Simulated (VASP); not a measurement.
# W8C8F in VASP: further runs

The runs below take W8C8F through single point, with PBEsol.

All numbers are computed with VASP 6.6.1; they aren't measurements. Logs are shortened: lines on timing, memory, paths and dates and some standing lists are left out, and cuts for length are marked.

## Step 1: The cell of the first run

The cell holds a slab with vacuum, 17 atoms: a = 5.788 Å, b = 5.788 Å, c = 17.245 Å, α = 90.00°, β = 90.00°, γ = 120.00°.

## Step 2: Single point, PBEsol

INCAR reads:

```
PREC = Accurate
ENCUT = 520
EDIFF = 1E-6
ISMEAR = 0
SIGMA = 0.15
LREAL = Auto
LASPH = True
NELM = 100
ALGO = Normal
ISIF = 2
LWAVE = False
LCHARG = True
GGA = PS
LELF = True
LVHAR = True
NBANDS = 90
```

KPOINTS reads:

```
regular mesh
0
Gamma
  4 4 1
```

POSCAR reads:

```
W8C8F
1.0
    5.7877000000      0.0000000000      0.0000000000
   -2.8938500000      5.0122950000      0.0000000000
    0.0000000000      0.0000000000     17.2448500000
W C F
8 8 1
Direct
    0.0000000000      0.0000000000      0.0579883269
    0.0011340623      0.0023693737      0.2219970020
   -0.0000000499      0.4999999002      0.0579883269
    0.0010861315      0.4995111022      0.2220507572
    0.5000000000      0.0000000000      0.0579883269
    0.5001553865      0.0004058021      0.2225736379
    0.4999999501      0.4999999002      0.0579883269
    0.4983107396      0.4995017253      0.2220426388
    0.3334970750      0.1667812848      0.1337397542
    0.3317836717      0.1688958850      0.2867559880
    0.3334369547      0.6669174500      0.1337605140
    0.3318062041      0.6637260975      0.2867801112
    0.8332602578      0.1667938539      0.1337439873
    0.8369889212      0.1688956855      0.2867594093
    0.8334067414      0.6668546045      0.1354858987
    0.8336687658      0.6675459046      0.2948658875
   -0.1658955919      0.6687230101      0.3715000130
```

Potentials or basis: VASP PAW PBE potentials, release 64 (W_sv, C, F).

Started as:

```console
cat potpaw_PBE.64/W_sv/POTCAR potpaw_PBE.64/C/POTCAR potpaw_PBE.64/F/POTCAR > POTCAR
mpirun -np 1 vasp_std > vasp.out
```

OUTCAR:

```text
PREC = Accurate
   ENCUT = 520
   EDIFF = 1E-6
   ISMEAR = 0
   LREAL = Auto
   LASPH = True
   NELM = 100
   ISIF = 2
   GGA = PS

 ion  position               nearest neighbor table
   1  0.000  0.000  0.058-   9 2.12  13 2.12  15 2.14   2 2.83   7 2.89   3 2.89   5 2.89   5 2.89
                             3 2.89   7 2.89
   2  0.001  0.002  0.222-  10 2.00  14 2.00  16 2.10  15 2.25  13 2.26   9 2.26   1 2.83   8 2.88
                             4 2.88   6 2.89   6 2.89   4 2.91   8 2.91
   3  1.000  0.500  0.058-  13 2.12  11 2.12  15 2.14   4 2.83   5 2.89   1 2.89   7 2.89   7 2.89
                             1 2.89   5 2.89
   4  0.001  0.500  0.222-  14 2.00  12 2.00  16 2.10  15 2.25  11 2.26  13 2.26   3 2.83   2 2.88
                             8 2.88   6 2.89   6 2.89   8 2.91   2 2.91
   5  0.500  0.000  0.058-  11 2.12  13 2.12   9 2.12   6 2.84   3 2.89   7 2.89   1 2.89   1 2.89
                             7 2.89   3 2.89
   6  0.500  0.000  0.223-  12 2.02  14 2.02  10 2.02   9 2.27  13 2.27  11 2.27   5 2.84   8 2.89
                             4 2.89   2 2.89   2 2.89   4 2.89   8 2.89
   7  0.500  0.500  0.058-   9 2.12  11 2.12  15 2.14   8 2.83   1 2.89   5 2.89   3 2.89   3 2.89
                             5 2.89   1 2.89
   8  0.498  0.500  0.222-  10 2.00  12 2.00  16 2.10  15 2.25  11 2.26   9 2.26   7 2.83   2 2.88
                             4 2.88   6 2.89   6 2.89   4 2.91   2 2.91
   9  0.333  0.167  0.134-   7 2.12   5 2.12   1 2.12   2 2.26   8 2.26   6 2.27
  10  0.332  0.169  0.287-   8 2.00   2 2.00   6 2.02
  11  0.333  0.667  0.134-   5 2.12   3 2.12   7 2.12   8 2.26   4 2.26   6 2.27
  12  0.332  0.664  0.287-   4 2.00   8 2.00   6 2.02
  13  0.833  0.167  0.134-   3 2.12   5 2.12   1 2.12   2 2.26   4 2.26   6 2.27
  14  0.837  0.169  0.287-   4 2.00   2 2.00   6 2.02
  15  0.833  0.667  0.135-   1 2.14   7 2.14   3 2.14   4 2.25   8 2.25   2 2.25
  16  0.834  0.668  0.295-  17 1.32   2 2.10   8 2.10   4 2.10
  17  0.834  0.669  0.372-  16 1.32

  LATTYP: Found a hexagonal cell.
 ALAT       =     5.7877000000
 C/A-ratio  =     2.9795687406

  Lattice vectors:

 A1 = (   5.7877000000,   0.0000000000,   0.0000000000)
 A2 = (  -2.8938500000,   5.0122950000,   0.0000000000)
 A3 = (   0.0000000000,   0.0000000000,  17.2448500000)

Analysis of symmetry for initial positions (statically):
=====================================================================
 Subroutine PRICEL returns:
 Original cell was already a primitive cell.

 Routine SETGRP: Setting up the symmetry group for a
 hexagonal supercell.

 Subroutine GETGRP returns: Found  1 space group operations
 (whereof  1 operations were pure point group operations)
 out of a pool of 24 trial point group operations.

The static configuration has the point symmetry C_1 .

Analysis of symmetry for dynamics (positions and initial velocities):
[... 139 lines left out ...]
   EMIN   =  10.00;   EMAX   =-10.00  energy-range for DOS
   EFERMI =   0.00;   METHOD = LEGACY
   ISMEAR =     0;   SIGMA  =   0.15  broadening in eV -4-tet -1-fermi 0-gaus
   EFERMI_NEDOS =   21; number of points for ismear=-14 and -15
   IALGO  =     38    algorithm
   IMIX   =      4    mixing-type and parameters
     AMIX     =   0.40;   BMIX     =  1.00
     AMIX_MAG =   1.60;   BMIX_MAG =  1.00
  volume/ion in A,a.u.               =      29.43       198.59
  Fermi-wavevector in a.u.,A,eV,Ry     =   1.098162  2.075226 16.408083  1.205960
  Thomas-Fermi vector in A             =   2.234535
   LORBIT       =      0    0 simple, 1 ext, 2 COOP (PROOUT), +10 PAW based schemes
   GGA     = PS    functional components
   LHFCALC =     F    Hartree Fock is set to
   AEXX    =    0.0000 exact exchange contribution
   IVDW    =     0    specifies the selected vdW correction
   LEPSILON=     F    determine dielectric tensor
   LRPA    =     F    only Hartree local field effects (RPA)
 non-spin polarized calculation
 Gauss-broadening in eV      SIGMA  =   0.15
  energy-cutoff  :      520.00
  volume of cell :      500.27
 maximum number of plane-waves:     13488
 NGX is ok and might be reduce to    48

 number of electron     150.9999981 magnetization

 Free energy of the ion-electron system (eV)
  ---------------------------------------------------
  ext. energy  EPLUGINS =         0.00000000
  ---------------------------------------------------
  free energy    TOTEN  =      -177.85594002 eV

  energy without entropy =     -177.78888480  energy(sigma->0) =     -177.82241241

 E-fermi :  -0.0942     XC(G=0):  -5.9042

 val. band max:       -0.1074397783   @ k =   0.0000   0.2500   0.0000
 cond. band min:       0.0417048002   @ k =   0.5000   0.5000   0.0000
 fundamental gap:      0.1491445785
 Fermi energy:        -0.0942397844

 k-point     1 :       0.0000    0.0000    0.0000
  band No.  band energies     occupation
      1     -73.8748      2.00000
      2     -73.8163      2.00000
      3     -73.8161      2.00000
      4     -73.8136      2.00000
      5     -73.7833      2.00000
      6     -73.6701      2.00000
[... 889 lines left out ...]
     86       2.4921      0.00000
     87       2.5562      0.00000
 [bands above 87 left out]

------------------------ aborting loop because EDIFF is reached ----------------------------------------

  FORCE on cell =-STRESS in cart. coord.  units (eV):
  Direction    XX          YY          ZZ          XY          YZ          ZX
  --------------------------------------------------------------------------------------
  -------------------------------------------------------------------------------------
  Total        2.3304786      2.4023567      1.5604357      0.0039992     -0.1427723      0.0198420
  in kB        7.4636907      7.6938908      4.9975183      0.0128082     -0.4572489      0.0635469
  external PRESSURE =       6.7183666 kB  Pullay stress =       0.0000000 kB

 VOLUME and BASIS-vectors are now :
 -----------------------------------------------------------------------------
  energy-cutoff  :      520.00
  volume of cell :      500.27
      direct lattice vectors                 reciprocal lattice vectors
     5.787700000  0.000000000  0.000000000     0.172780206  0.099754703  0.000000000
    -2.893850000  5.012295000  0.000000000     0.000000000  0.199509406  0.000000000
     0.000000000  0.000000000 17.244850000     0.000000000  0.000000000  0.057988327

 POSITION                                       TOTAL-FORCE (eV/Angst)
 -----------------------------------------------------------------------------------
      0.00000      0.00000      1.00000        -0.001365     -0.104852     -0.064911
     -0.00029      0.01188      3.82830         0.000270     -0.036234     -0.021771
      4.34077      2.50615      1.00000        -0.100117      0.066819     -0.058292
     -1.43922      2.50370      3.82923        -0.028553      0.014978     -0.025216
      2.89385      0.00000      1.00000        -0.000846      0.007059     -0.078885
      2.89358      0.00203      3.83825         0.000514     -0.003192     -0.025627
[... 9 lines left out ...]
      2.89325      3.34594      5.08492         0.000357     -0.008387     -0.393744
      2.89236      3.35184      6.40646         0.002449     -0.013084      0.443762
 -----------------------------------------------------------------------------------
    total drift:                                0.000289      0.003815     -0.037151

  FREE ENERGIE OF THE ION-ELECTRON SYSTEM (eV)
  ---------------------------------------------------
  free  energy   TOTEN  =      -177.8559400167 eV

  energy  without entropy=     -177.7888847996  energy(sigma->0) =     -177.82241241
```

OSZICAR:

```text
N       E                     dE             d eps       ncg     rms          rms(c)
DAV:   1     0.177596551493E+04    0.17760E+04   -0.88320E+04  2144   0.158E+03
DAV:   2    -0.790626848481E+02   -0.18550E+04   -0.18203E+04  2060   0.476E+02
DAV:   3    -0.196417015582E+03   -0.11735E+03   -0.11404E+03  2176   0.117E+02
[... 23 lines left out ...]
DAV:  27    -0.177855925526E+03   -0.19281E-04   -0.67559E-07  1304   0.316E-03    0.141E-03
DAV:  28    -0.177855934331E+03   -0.88049E-05   -0.59934E-07  1280   0.214E-03    0.473E-04
DAV:  29    -0.177855937648E+03   -0.33175E-05   -0.12735E-07  1160   0.123E-03    0.237E-04
DAV:  30    -0.177855939370E+03   -0.17214E-05   -0.75448E-08  1200   0.694E-04    0.202E-04
DAV:  31    -0.177855940017E+03   -0.64698E-06   -0.29581E-08  1112   0.468E-04
   1 F= -.17785594E+03 E0= -.17782241E+03  d E =-.670552E-01
```

Run time: 50 min. Hardware: 1 thread of Intel Xeon Platinum 8375C at 2.90GHz (Ice Lake), shared host; peak memory 0.76 GiB.

What came out:

| Property | Result |
| --- | --- |
| Free energy | -177.8559 eV |
| Largest force | 0.444 eV/Å |
| Band gap on the k mesh | zero (an odd number of electrons rules out a gap without spin polarisation) |

Forces in eV/Å, atoms in the order of the input:
```
W   -0.001 -0.105 -0.065
W    0.000 -0.036 -0.022
W   -0.100  0.067 -0.058
W   -0.029  0.015 -0.025
W   -0.001  0.007 -0.079
W    0.001 -0.003 -0.026
W    0.098  0.067 -0.059
W    0.029  0.015 -0.025
C    0.001  0.000 -0.001
C   -0.006  0.001  0.102
C    0.000  0.002 -0.002
C    0.000 -0.007  0.101
C   -0.001  0.000 -0.002
C    0.006  0.001  0.102
C    0.001 -0.001  0.010
C    0.000 -0.008 -0.394
F    0.002 -0.013  0.444
```

Caveat: there is no dipole correction, which matters where the two faces differ; the PAW data sets were made with another functional, which shifts forces and pressure a little; spin-orbit coupling is left out, which moves the levels of the heavy elements; an odd number of electrons without spin polarisation forces a metal; a magnetic or distorted state may lie lower.

## Step 3: Single point, PBEsol

INCAR reads:

```
PREC = Accurate ; ENCUT = 520
EDIFF = 1E-6 ; ISMEAR = 0
SIGMA = 0.15 ; LREAL = Auto
LASPH = T ; NELM = 60
ALGO = Normal ; ISIF = 2
LWAVE = F ; LCHARG = T
GGA = PS ; LELF = T
LVHAR = T ; NBANDS = 90
```

KPOINTS reads:

```
Automatic mesh
0
Gamma
  4 4 1
```

POSCAR reads:

```
W8C8F
1.0
    5.7877000000      0.0000000000      0.0000000000
   -2.8938500000      5.0122950000      0.0000000000
    0.0000000000      0.0000000000     17.2448500000
W C F
8 8 1
Direct
    0.0000000000      0.0000000000      0.0579883000
    0.0010861665     -0.0004889468      0.2220507657
    0.0000000000      0.5000000000      0.0579883000
    0.0011340522      0.5023693713      0.2219969768
    0.5000000000      0.0000000000      0.0579883000
    0.4983107643     -0.0004983188      0.2220426081
    0.5000000000      0.5000000000      0.0579883000
    0.5001554239      0.5004058736      0.2225736375
    0.3334368797      0.1669173738      0.1337605181
    0.3318061101      0.1637260452      0.2867800944
    0.3334970596      0.6667811991      0.1337397533
    0.3317837364      0.6688959535      0.2867559788
    0.8334067762      0.1668545397      0.1354858738
    0.8336686484      0.1675458237      0.2948658650
    0.8332603426      0.6667939047      0.1337439561
    0.8369888692      0.6688957519      0.2867593908
   -0.1658955016      0.1687230318      0.3715000079
```

Potentials or basis: VASP PAW PBE potentials, release 64 (W_sv, C, F).

Started as:

```console
cat potpaw_PBE.64/W_sv/POTCAR potpaw_PBE.64/C/POTCAR potpaw_PBE.64/F/POTCAR > POTCAR
mpirun -np 1 vasp_std > vasp.out
```

Wall time 33 min (1 thread of Intel Xeon 8259CL, shared host); peak memory 0.78 GiB.

The run converged. Its results:

```
Free energy            : -177.8559 eV
Largest force          : 0.444 eV/Å
Band gap on the k mesh : zero (an odd number of electrons rules out a gap without spin polarisation)
```

Forces on the atoms (eV/Å):
```
W   -0.100  0.067 -0.058
W   -0.029  0.015 -0.025
W   -0.001 -0.105 -0.065
W    0.000 -0.036 -0.022
W    0.098  0.067 -0.059
W    0.029  0.015 -0.025
W   -0.001  0.007 -0.079
W    0.001 -0.003 -0.026
C    0.000  0.002 -0.002
C    0.000 -0.007  0.101
C    0.001  0.000 -0.001
C   -0.006  0.001  0.102
C    0.001 -0.001  0.010
C    0.000 -0.008 -0.394
C   -0.001  0.000 -0.002
C    0.006  0.001  0.102
F    0.002 -0.013  0.444
```

Levels at points of the mesh, in eV from the Fermi level:
```csv
k point,band 72,band 73,band 74,band 75,band 76,band 77,band 78,band 79,band 80,band 81
"(0.00, 0.00, 0.00)",-0.71,0.37,0.37,0.58,0.58,0.60,1.40,1.53,1.54,2.38
"(0.50, 0.00, 0.00)",-0.98,-0.93,-0.72,-0.33,-0.21,0.14,0.85,1.37,1.55,1.58
"(0.00, 0.50, 0.00)",-0.98,-0.94,-0.72,-0.33,-0.21,0.14,0.84,1.37,1.54,1.58
"(0.50, 0.50, 0.00)",-0.98,-0.93,-0.72,-0.33,-0.21,0.14,0.85,1.37,1.55,1.58
```

Caveat: there is no dipole correction, which matters where the two faces differ; the PAW data sets were made with another functional, which shifts forces and pressure a little; spin-orbit coupling is left out, which moves the levels of the heavy elements; an odd number of electrons without spin polarisation forces a metal; a magnetic or distorted state may lie lower.

The gap in the log of VASP goes by the Fermi energy; the results here count the filled bands.